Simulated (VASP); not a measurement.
Here is a VASP 6.6.1 calculation.

INCAR

```
SYSTEM = ZrO2
  PREC = Accurate
  ENCUT = 600
  EDIFF = 1E-6
  ISMEAR = 0
  SIGMA = 0.05
  LREAL = .FALSE.
  LASPH = .TRUE.
  NELM = 120
  ALGO = Normal
  ISIF = 2
  LWAVE = .FALSE.
  LCHARG = .FALSE.
  GGA = PS
  NBANDS = 19
  GGA_COMPAT = .FALSE.
```

The input KPOINTS:

```
Automatic mesh
0
G
  8 8 8
  0 0 0
```

POSCAR

```
ZrO2
1.0
    0.2132775885      2.7087251923      2.7087251923
    2.7087251923      0.2132775885      2.7087251923
    2.7087251923      2.7087251923      0.2132775885
Zr O
1 2
Direct
    0.0000000000      0.0000000000      0.0000000000
    0.2487566207      0.2487566207      0.2487566207
    0.7512433793      0.7512433793      0.7512433793
```

Potentials or basis: VASP PAW PBE potentials, release 64 (Zr_sv, O).

The run is started by

```console
$ cat potpaw_PBE.64/Zr_sv/POTCAR potpaw_PBE.64/O/POTCAR > POTCAR
$ mpirun -np 1 vasp_std > vasp.out
```

(1) What does it give for the band gap on the k mesh?

(2) Estimate the pressure.

## Answers

(1) 3.24 eV, indirect (least direct gap 3.54 eV).

(2) -13.8 GPa.

Caveat: the PAW data sets were made with another functional, which shifts forces and pressure a little.

Cost: the PBEsol single point behind this (3 atoms in its input) took 22 s (wall time) on one MPI rank of Intel Xeon 6975P-C (Granite Rapids). The host was shared with other jobs.
